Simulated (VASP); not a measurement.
InP, 2 atoms in the cell. Symmetry: F-43m, No. 216, cubic system. Conventional cell: a = 5.960 Å, b = 5.960 Å, c = 5.960 Å, α = 90.00°, β = 90.00°, γ = 90.00°. Within 3.4 Å of In (site symmetry -43m) lie 4 P at 2.58 Å. P (site symmetry -43m) has 4 In at 2.58 Å within 3.4 Å. 

| Item | Value |
| --- | --- |
| Program | VASP 6.6.1 |
| Task | single point |
| Functional | PBE |
| Potentials or basis | VASP PAW PBE potentials, release 64 (In_d, P) |
| Cutoff | 500 eV |
| k mesh | 10 × 10 × 10 |
| Occupations | gaussian, width 0.02 eV |
| Spin | no spin polarisation |
| Dipole correction | no |
| Further INCAR settings | ALGO = Normal; EDIFF = 1e-06; NBANDS = 16 |

Potentials or basis: VASP PAW PBE potentials, release 64 (In_d, P).

Launch:

```sh
$ cat potpaw_PBE.64/In_d/POTCAR potpaw_PBE.64/P/POTCAR > POTCAR
$ mpirun -np 1 vasp_std > vasp.out
```

Hardware: 1 thread of Intel Xeon 8259CL, with other jobs on the host.

Q: Estimate the wall time of this run.

A: It took 26 s on 1 thread of Intel Xeon 8259CL, on a shared host, peak memory 0.19 GiB. Counts: scf iterations 12, k points 47.
